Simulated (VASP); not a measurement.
Write the native input for VASP 6.6.1 that does the following.

```
Task                   : single point
Functional             : LDA
Potentials or basis    : VASP PAW LDA potentials, release 64 (Cs_sv, H)
Cutoff                 : 500 eV
k mesh                 : 8 × 8 × 8
Occupations            : gaussian, width 0.01 eV
Spin                   : no spin polarisation
Dipole correction      : no
Further INCAR settings : ALGO = Normal; EDIFF = 1e-06; NBANDS = 12
```

The structure of CsH lies in POSCAR:

```
CsH
1.0
    3.2869261317      0.0000000000      0.0000000000
    0.0000000000      3.2869261317      0.0000000000
    0.0000000000      0.0000000000      3.2869261317
Cs H
1 1
Direct
    0.0000000000      0.0000000000      0.0000000000
    0.5000000000      0.5000000000      0.5000000000
```

The input as run:

INCAR

```
PREC = Accurate ; ENCUT = 500
EDIFF = 1E-6 ; ISMEAR = 0
SIGMA = 0.01 ; LREAL = False
LASPH = True ; NELM = 120
ALGO = Normal ; ISIF = 2
LWAVE = False ; LCHARG = False
NBANDS = 12 ; GGA_COMPAT = False
```

KPOINTS

```
regular mesh
0
Gamma
  8 8 8
```

Potentials or basis: VASP PAW LDA potentials, release 64 (Cs_sv, H).

The run is started by

```console
$ cat potpaw_LDA.64/Cs_sv/POTCAR potpaw_LDA.64/H/POTCAR > POTCAR
$ mpirun -np 1 vasp_std > vasp.out
```

It gave:

```json
{
  "Pressure": "12.7 GPa",
  "Band gap on the k mesh": "1.38 eV (least direct gap 2.15 eV)"
}
```

Caveat: the cell stands under pressure; spin-orbit coupling is left out, which moves the levels of the heavy elements.

Wall time 7.8 s on 1 thread of Intel Xeon 8481C (shared host), peak memory 0.13 GiB.
